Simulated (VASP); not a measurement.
Cr: single point with LDA

The system is Cr.

```
Cr
1.0
     0.00000    2.56653    2.56653
     2.56653    0.00000    2.56653
     2.56653    2.56653    0.00000
Cr
2
Direct
  0.12500 0.12500 0.12500
  0.87500 0.87500 0.87500
```

This isn't the form of Cr at room conditions, which is bcc.

```json
{
 "Program": "VASP 6.6.1",
 "Task": "single point",
 "Functional": "LDA",
 "Potentials or basis": "VASP PAW LDA potentials, release 64 (Cr_pv)",
 "Cutoff": "520 eV",
 "k mesh": "18 × 18 × 18",
 "Occupations": "fermi-dirac, width 0.1 eV",
 "Spin": "no spin polarisation",
 "Dipole correction": "no",
 "Further INCAR settings": "ALGO = Normal; EDIFF = 1e-06; NBANDS = 19"
}
```

```yaml
Pressure: -11.0 GPa
Band_gap_on_the_k_mesh: zero (bands 12 and 13 overlap by 0.51 eV)
```

Levels at points of the mesh, in eV from the Fermi level:
```
           k point  band 9  band 10  band 11  band 12  band 13  band 14  band 15  band 16
(0.00, 0.00, 0.00)   -1.51    -1.01    -1.01    -1.01     1.05     1.05     1.05     3.02
(0.50, 0.00, 0.00)   -1.40    -1.40    -1.04    -1.04     0.00     1.75     1.75     2.70
(0.50, 0.50, 0.00)   -0.94    -0.94    -0.11    -0.11     0.72     0.72     2.93     2.93
```

Wall time 2.9 min on 1 thread of Intel Xeon 8259CL, with other jobs on the host, peak memory 0.22 GiB.

Caveat: the cell stands under tension; the run has no spin polarisation. Spin polarisation is off, so any magnetic state and its effect on volume and gap are missing.
